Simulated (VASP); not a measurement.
# TiSi16 (a cell with a defect) in VASP: single point with PBE

Aim: the single point of TiSi16 (a cell with a defect) with PBE.

All numbers are computed with VASP 6.6.1; they aren't measurements. Logs are shortened: lines on timing, memory, paths and dates and some standing lists are left out, and cuts for length are marked.

## (1) The cell of the first run

The cell holds a defect, 17 atoms: a = 7.679 Å, b = 7.679 Å, c = 7.679 Å, α = 60.00°, β = 60.00°, γ = 60.00°.

## (2) Single point, PBE

Contents of INCAR:

```
PREC     = Accurate       # precision mode
ENCUT    = 400            # plane-wave cutoff, eV
EDIFF    = 1E-6           # SCF threshold, eV
ISMEAR   = 0              # smearing method
SIGMA    = 0.02           # smearing width, eV
LREAL    = False          # projectors in reciprocal space
LASPH    = True           # aspherical terms in the spheres
NELM     = 120            # most SCF steps
ALGO     = Normal         # electronic algorithm
ISIF     = 2              # what is computed and relaxed
LWAVE    = False          # write WAVECAR
LCHARG   = False          # write CHGCAR
GGA      = PE             # functional
NBANDS   = 52             # bands
GGA_COMPAT= False
```

Contents of KPOINTS:

```
regular mesh
0
Gamma
  2 2 2
```

Contents of POSCAR:

```
TiSi16
1.0
    0.0000000000      5.4300000000      5.4300000000
    5.4300000000      0.0000000000      5.4300000000
    5.4300000000      5.4300000000      0.0000000000
Si Ti
16 1
Direct
   -0.0125356412     -0.0032281303      0.0057098672
    0.1086125843      0.1263578716      0.1380852397
   -0.0147630413      0.0065093696      0.4998698963
    0.1104418116      0.1189804489      0.6253769564
   -0.0123650267      0.5092532878      0.0059012557
    0.1216080721      0.6244652625      0.1288448752
   -0.0118747969      0.5038177820      0.5026376050
    0.1108878968      0.6435177939      0.6253509044
    0.4911758913      0.0016035190      0.0055402993
    0.6136869601      0.1300025697      0.1281068947
    0.4909588608     -0.0028274801      0.5018812514
    0.6234287858      0.1269909147      0.6228797784
    0.4921214819      0.5006493228      0.0065177579
    0.6138817338      0.6280277994      0.1279661080
    0.4913931684      0.5097221943      0.5016820029
    0.6142396153      0.6247959254      0.6359928673
    0.2372512439      0.2548387487      0.7518719403
```

Potentials or basis: VASP PAW PBE potentials, release 64 (Si, Ti_sv).

Command:

```
$ cat potpaw_PBE.64/Si/POTCAR potpaw_PBE.64/Ti_sv/POTCAR > POTCAR
$ mpirun -np 1 vasp_std > vasp.out
```

OUTCAR:

```text
PREC = Accurate
   ENCUT = 400
   EDIFF = 1E-6
   ISMEAR = 0
   LREAL = False
   LASPH = True
   NELM = 120
   ISIF = 2
   GGA = PE

 ion  position               nearest neighbor table
   1  0.987  0.997  0.006-   6 2.34  10 2.34   4 2.39   2 2.40  17 2.76
   2  0.109  0.126  0.138-   3 2.27   9 2.40   5 2.40   1 2.40  17 2.42
   3  0.985  0.007  0.500-   2 2.27  12 2.27   8 2.28   4 2.28
   4  0.110  0.119  0.625-   3 2.28   1 2.39  11 2.39   7 2.41  17 2.44
   5  0.988  0.509  0.006-   6 2.33  14 2.34   8 2.39   2 2.40  17 2.76
   6  0.122  0.624  0.129-  13 2.32   5 2.33   1 2.34   7 2.34
   7  0.988  0.504  0.503-   6 2.34  16 2.34   4 2.41   8 2.42  17 2.71
   8  0.111  0.644  0.625-   3 2.28  15 2.39   5 2.39   7 2.42  17 2.44
   9  0.491  0.002  0.006-  10 2.34  14 2.34   2 2.40  12 2.40  17 2.76
  10  0.614  0.130  0.128-  13 2.32   9 2.34  11 2.34   1 2.34
  11  0.491  0.997  0.502-  16 2.34  10 2.34   4 2.39  12 2.40  17 2.76
  12  0.623  0.127  0.623-   3 2.27   9 2.40  15 2.40  11 2.40  17 2.42
  13  0.492  0.501  0.007-   6 2.32  16 2.32  14 2.32  10 2.32
  14  0.614  0.628  0.128-  13 2.32   9 2.34  15 2.34   5 2.34
  15  0.491  0.510  0.502-  16 2.34  14 2.34   8 2.39  12 2.40  17 2.76
  16  0.614  0.625  0.636-  13 2.32  15 2.34  11 2.34   7 2.34
  17  0.237  0.255  0.752-  12 2.42   2 2.42   8 2.44   4 2.44   7 2.71   9 2.76  11 2.76   1 2.76
                             5 2.76  15 2.76

  LATTYP: Found a face centered cubic cell.
 ALAT       =    10.8600000000

  Lattice vectors:

 A1 = (   0.0000000000,   5.4300000000,   5.4300000000)
 A2 = (   5.4300000000,   0.0000000000,   5.4300000000)
 A3 = (   5.4300000000,   5.4300000000,   0.0000000000)

Analysis of symmetry for initial positions (statically):
=====================================================================
 Subroutine PRICEL returns:
 Original cell was already a primitive cell.

 Routine SETGRP: Setting up the symmetry group for a
 face centered cubic supercell.

 Subroutine GETGRP returns: Found  1 space group operations
 (whereof  1 operations were pure point group operations)
 out of a pool of 48 trial point group operations.

The static configuration has the point symmetry C_1 .

Analysis of symmetry for dynamics (positions and initial velocities):
=====================================================================
 Subroutine PRICEL returns:
 Original cell was already a primitive cell.

 Routine SETGRP: Setting up the symmetry group for a
 face centered cubic supercell.

 Subroutine GETGRP returns: Found  1 space group operations
 (whereof  1 operations were pure point group operations)
 out of a pool of 48 trial point group operations.

The dynamic configuration has the point symmetry C_1 .

 Subroutine INISYM returns: Found  1 space group operations
 (whereof  1 operations are pure point group operations),
 and found     1 'primitive' translations

----------------------------------------------------------------------------------------

                                     Primitive cell

  volume of cell :     320.2060

  direct lattice vectors                    reciprocal lattice vectors
     0.000000000  5.430000000  5.430000000    -0.092081031  0.092081031  0.092081031
     5.430000000  0.000000000  5.430000000     0.092081031 -0.092081031  0.092081031
     5.430000000  5.430000000  0.000000000     0.092081031  0.092081031 -0.092081031

  length of vectors
     7.679179644  7.679179644  7.679179644     0.159489025  0.159489025  0.159489025

  position of ions in fractional coordinates (direct lattice)
     0.987464359  0.996771870  0.005709867
     0.108612584  0.126357872  0.138085240
     0.985236959  0.006509370  0.499869896
     0.110441812  0.118980449  0.625376956
     0.987634973  0.509253288  0.005901256
     0.121608072  0.624465263  0.128844875
[... 9 lines left out ...]
     0.614239615  0.624795925  0.635992867
     0.237251244  0.254838749  0.751871940

  ion indices of the primitive-cell ions
   primitive index   ion index
                 1           1
                 2           2
                 3           3
                 4           4
                 5           5
                 6           6
[... 9 lines left out ...]
                16          16
                17          17

----------------------------------------------------------------------------------------

 KPOINTS: regular mesh

Automatic generation of k-mesh.
 Grid dimensions read from file:
 generate k-points for:    2    2    2

 Generating k-lattice:

  Cartesian coordinates                     Fractional coordinates (reciprocal lattice)
    -0.046040516  0.046040516  0.046040516     0.500000000  0.000000000  0.000000000
     0.046040516 -0.046040516  0.046040516     0.000000000  0.500000000  0.000000000
     0.046040516  0.046040516 -0.046040516     0.000000000  0.000000000  0.500000000

  Length of vectors
     0.079744512  0.079744512  0.079744512

  Shift w.r.t. Gamma in fractional coordinates (k-lattice)
     0.000000000  0.000000000  0.000000000

 Subroutine IBZKPT returns following result:
 ===========================================

 Found      8 irreducible k-points:

 Following reciprocal coordinates:
            Coordinates               Weight
  0.000000  0.000000  0.000000      1.000000
  0.500000  0.000000  0.000000      1.000000
  0.000000  0.500000  0.000000      1.000000
  0.000000  0.000000  0.500000      1.000000
  0.500000  0.500000  0.500000      1.000000
  0.500000  0.500000  0.000000      1.000000
  0.000000  0.500000  0.500000      1.000000
  0.500000  0.000000  0.500000      1.000000
   k-points           NKPTS =      8   k-points in BZ     NKDIM =      8   number of bands    NBANDS=     52
   number of dos      NEDOS =    301   number of ions     NIONS =     17
   total plane-waves  NPLWV = 125000
   dimension x,y,z NGX =    50 NGY =   50 NGZ =   50
   dimension x,y,z NGXF=   100 NGYF=  100 NGZF=  100
   ions per type =              16   1
   NGX,Y,Z   is equivalent  to a cutoff of  10.82, 10.82, 10.82 a.u.
   NGXF,Y,Z  is equivalent  to a cutoff of  21.65, 21.65, 21.65 a.u.
 SYSTEM =  unknown system
   PREC   = accura    normal or accurate (medium, high low for compatibility)
   ISTART =      0    job   : 0-new  1-cont  2-samecut
   ICHARG =      2    charge: 1-file 2-atom 10-const
   ISPIN  =      1    spin polarized calculation?
   LNONCOLLINEAR =      F non collinear calculations
   LSORBIT =      F    spin-orbit coupling
   LASPH  =      T    aspherical Exc in radial PAW
   ENCUT  =  400.0 eV  29.40 Ry    5.42 a.u.  12.52 12.52 12.52*2*pi/ulx,y,z
   NELM   =    120;   NELMIN=  2; NELMDL= -5     # of ELM steps
   EDIFF  = 0.1E-05   stopping-criterion for ELM
   LREAL  =      F    real-space projection
   EDIFFG = 0.1E-04   stopping-criterion for IOM
   NSW    =      0    number of steps for IOM
   IBRION =     -1    ionic relax: 0-MD 1-quasi-New 2-CG
   NFREE  =      0    steps in history (QN), initial steepest desc. (CG)
   ISIF   =      2    stress and relaxation
   ISYM   =      2    0-nonsym 1-usesym 2-fastsym
   POTIM  = 0.5000    time-step for ionic-motion
   TEBEG  =    0.0;   TEEND  =   0.0 temperature during run
   PSTRESS=    0.0 pullay stress
   NELECT =      76.0000    total number of electrons
   NUPDOWN=      -1.0000    fix difference up-down
   EMIN   =  10.00;   EMAX   =-10.00  energy-range for DOS
   EFERMI =   0.00;   METHOD = LEGACY
   ISMEAR =     0;   SIGMA  =   0.02  broadening in eV -4-tet -1-fermi 0-gaus
   EFERMI_NEDOS =   21; number of points for ismear=-14 and -15
   IALGO  =     38    algorithm
   IMIX   =      4    mixing-type and parameters
     AMIX     =   0.40;   BMIX     =  1.00
     AMIX_MAG =   1.60;   BMIX_MAG =  1.00
  volume/ion in A,a.u.               =      18.84       127.11
  Fermi-wavevector in a.u.,A,eV,Ry     =   1.013607  1.915439 13.978610  1.027399
  Thomas-Fermi vector in A             =   2.146786
   LORBIT       =      0    0 simple, 1 ext, 2 COOP (PROOUT), +10 PAW based schemes
   GGA     = PE    functional components
   LHFCALC =     F    Hartree Fock is set to
   AEXX    =    0.0000 exact exchange contribution
   IVDW    =     0    specifies the selected vdW correction
   LEPSILON=     F    determine dielectric tensor
   LRPA    =     F    only Hartree local field effects (RPA)
 non-spin polarized calculation
 Gauss-broadening in eV      SIGMA  =   0.02
  energy-cutoff  :      400.00
  volume of cell :      320.21
 maximum number of plane-waves:      5817
   NGX = 25   NGY = 25   NGZ = 25

 number of electron      76.0000003 magnetization

 Free energy of the ion-electron system (eV)
  ---------------------------------------------------
  ext. energy  EPLUGINS =         0.00000000
  ---------------------------------------------------
  free energy    TOTEN  =       -92.18926046 eV

  energy without entropy =      -92.18467608  energy(sigma->0) =      -92.18696827

 E-fermi :   6.9088     XC(G=0):  -9.7519

 val. band max:        6.9032865134   @ k =   0.0000   0.0000   0.5000
 cond. band min:       6.9558689279   @ k =   0.0000   0.5000   0.0000
 fundamental gap:      0.0525824145
 Fermi energy:         6.9088308148

 k-point     1 :       0.0000    0.0000    0.0000
  band No.  band energies     occupation
      1     -49.8800      2.00000
      2     -26.2777      2.00000
      3     -26.2569      2.00000
      4     -26.2429      2.00000
      5      -5.7192      2.00000
      6      -3.5143      2.00000
[... 42 lines left out ...]
     49       8.1777      0.00000
     50       8.4649      0.00000

 k-point     2 :       0.5000    0.0000    0.0000
  band No.  band energies     occupation
      1     -49.8800      2.00000
      2     -26.2777      2.00000
      3     -26.2569      2.00000
      4     -26.2429      2.00000
      5      -5.0086      2.00000
      6      -4.8036      2.00000
[... 42 lines left out ...]
     49       9.3007      0.00000
     50       9.8751      0.00000

 k-point     3 :       0.0000    0.5000    0.0000
  band No.  band energies     occupation
      1     -49.8800      2.00000
      2     -26.2777      2.00000
      3     -26.2569      2.00000
      4     -26.2429      2.00000
      5      -5.0136      2.00000
      6      -4.7985      2.00000
[... 42 lines left out ...]
     49       9.2723      0.00000
     50       9.8723      0.00000

 k-point     4 :       0.0000    0.0000    0.5000
  band No.  band energies     occupation
      1     -49.8800      2.00000
      2     -26.2777      2.00000
      3     -26.2569      2.00000
      4     -26.2429      2.00000
      5      -5.0080      2.00000
      6      -4.8043      2.00000
[... 42 lines left out ...]
     49       9.2998      0.00000
     50       9.8739      0.00000

 k-point     5 :       0.5000    0.5000    0.5000
  band No.  band energies     occupation
      1     -49.8799      2.00000
      2     -26.2777      2.00000
      3     -26.2569      2.00000
      4     -26.2429      2.00000
      5      -5.0138      2.00000
      6      -4.7983      2.00000
[... 42 lines left out ...]
     49       9.2664      0.00000
     50       9.8757      0.00000

 k-point     6 :       0.5000    0.5000    0.0000
  band No.  band energies     occupation
      1     -49.8799      2.00000
      2     -26.2777      2.00000
      3     -26.2569      2.00000
      4     -26.2429      2.00000
      5      -4.6967      2.00000
      6      -4.5938      2.00000
[... 42 lines left out ...]
     49       9.8730      0.00000
     50      10.5264      0.00000

 k-point     7 :       0.0000    0.5000    0.5000
  band No.  band energies     occupation
      1     -49.8799      2.00000
      2     -26.2777      2.00000
      3     -26.2569      2.00000
      4     -26.2429      2.00000
      5      -4.6958      2.00000
      6      -4.5948      2.00000
[... 42 lines left out ...]
     49       9.8735      0.00000
     50      10.5283      0.00000

 k-point     8 :       0.5000    0.0000    0.5000
  band No.  band energies     occupation
      1     -49.8799      2.00000
      2     -26.2777      2.00000
      3     -26.2569      2.00000
      4     -26.2429      2.00000
      5      -4.6815      2.00000
      6      -4.6111      2.00000
[... 42 lines left out ...]
     49       9.8826      0.00000
     50      10.5575      0.00000
 [bands above 50 left out]

------------------------ aborting loop because EDIFF is reached ----------------------------------------

  FORCE on cell =-STRESS in cart. coord.  units (eV):
  Direction    XX          YY          ZZ          XY          YZ          ZX
  --------------------------------------------------------------------------------------
  -------------------------------------------------------------------------------------
  Total        7.8028933      8.2253935      7.7483319      0.0139521      0.0090914      0.2488457
  in kB       39.0424233     41.1564379     38.7694210      0.0698103      0.0454894      1.2451203
  external PRESSURE =      39.6560941 kB  Pullay stress =       0.0000000 kB

 VOLUME and BASIS-vectors are now :
 -----------------------------------------------------------------------------
  energy-cutoff  :      400.00
  volume of cell :      320.21
      direct lattice vectors                 reciprocal lattice vectors
     0.000000000  5.430000000  5.430000000    -0.092081031  0.092081031  0.092081031
     5.430000000  0.000000000  5.430000000     0.092081031 -0.092081031  0.092081031
     5.430000000  5.430000000  0.000000000     0.092081031  0.092081031 -0.092081031

 POSITION                                       TOTAL-FORCE (eV/Angst)
 -----------------------------------------------------------------------------------
      5.44348      5.39294     10.77440        -0.001553      0.000557     -0.010528
      1.43593      1.33957      1.27589        -0.004993     -0.001828      0.009025
      2.74964      8.06413      5.38518        -0.001288      0.001008     -0.001461
      4.04186      3.99550      1.24576         0.002381     -0.003103      0.008765
      2.79729      5.39490      8.12810         0.002201     -0.007246     -0.001978
      4.09047      1.35996      4.05118         0.006431      0.000325      0.000963
[... 9 lines left out ...]
      6.84608      6.78876      6.72796        -0.004632     -0.002773      0.006084
      5.46644      5.37094      2.67205         0.001967     -0.001882      0.004965
 -----------------------------------------------------------------------------------
    total drift:                                0.000273     -0.000005     -0.000200

  FREE ENERGIE OF THE ION-ELECTRON SYSTEM (eV)
  ---------------------------------------------------
  free  energy   TOTEN  =       -92.1892604609 eV

  energy  without entropy=      -92.1846760827  energy(sigma->0) =      -92.18696827
```

Run time: 2.1 min. Hardware: 1 thread of Intel Xeon 8481C, shared host; peak memory 0.37 GiB.

Results:

| Quantity | Value |
| --- | --- |
| Free energy | -92.1893 eV |
| Pressure | 4.0 GPa |
| Largest force | 0.017 eV/Å |
| Band gap on the k mesh | zero (bands 38 and 39 overlap by 0.40 eV) |

Forces in eV/Å, atoms in the order of the input:
```
Si  -0.002  0.001 -0.011
Si  -0.005 -0.002  0.009
Si  -0.001  0.001 -0.001
Si   0.002 -0.003  0.009
Si   0.002 -0.007 -0.002
Si   0.006  0.000  0.001
Si   0.003 -0.005 -0.001
Si   0.003 -0.002  0.002
Si  -0.008  0.014 -0.005
Si  -0.004  0.002 -0.005
Si  -0.007  0.003 -0.002
Si   0.003  0.001 -0.009
Si  -0.002  0.002 -0.001
Si   0.010  0.001  0.008
Si   0.002 -0.001 -0.003
Si  -0.005 -0.003  0.006
Ti   0.002 -0.002  0.005
```

Caveat: the k points lie up to 0.50 Å⁻¹ apart.

The gap in the log of VASP goes by the Fermi energy; the results here count the filled bands.